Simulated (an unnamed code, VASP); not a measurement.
## LaF5 in VASP and in the unnamed code

```
La F
1.0
     0.00000    3.46923    3.46923
     3.46923    0.00000    3.46923
     3.46923    3.46923    0.00000
La F
1 5
Direct
  0.00000 0.00000 0.00000
  0.75000 0.75000 0.75000
  0.37597 0.37597 0.87208
  0.37597 0.87208 0.37597
  0.37597 0.37597 0.37597
  0.87208 0.37597 0.37597
```

Change from the starting cell: species swapped into the ErCu5 type (F-43m, No. 216).

Alike in both runs: task relaxation of cell and atoms; functional PBE; k mesh 4 × 4 × 4; occupations gaussian, width 0.1 eV; no spin polarisation.

```csv
,VASP,unnamed code
version,VASP 6.6.1,unnamed code
potentials or method,"VASP PAW PBE potentials, release 64 (La, F), cutoff 600 eV","scalar-relativistic, plane waves, PAW"
valence electrons in the cell,46,46
```

VASP gave:

```
gap on the k mesh at the Fermi level, each at its own relaxed structure (eV) : none
relaxed volume (Å³/atom)                                                     : 11.46
relaxed cell length with the largest relative difference (Å)                 : 4.599
```

Question: What did the unnamed code give for the same quantities?

Answer: gap on the k mesh at the Fermi level, each at its own relaxed structure (eV): none; relaxed volume (Å³/atom): 11.54; relaxed cell length with the largest relative difference (Å): 4.609.

A gap of «none» marks a metal or a gap that the smearing closes.

The k mesh is coarse, so the values compare programs but aren't converged. Spin-orbit coupling is off throughout. Noted on VASP's run: the volume moved by over 15 %.

Cost of the runs:

|  | VASP | unnamed code |
| --- | --- | --- |
| wall time | not given | 27 s |
| run on | 1 core | 1 thread |
| processor | AMD EPYC 7R13 | Intel Xeon at 2.5 GHz (Skylake/Cascade Lake) |
| launch command | `mpirun -np 1 vasp_std > vasp.out` | `dft run input.yaml --threads 1 --pin off --max-ram 2560MiB --backend cpu --events-out ev --progress --plain --runs-dir out` |

Each run was timed once on a host shared with other jobs, which can slow it. The unnamed code's time covers its whole relaxation, of 7 steps. The unnamed code was a development build. These times show the scale of the cost.
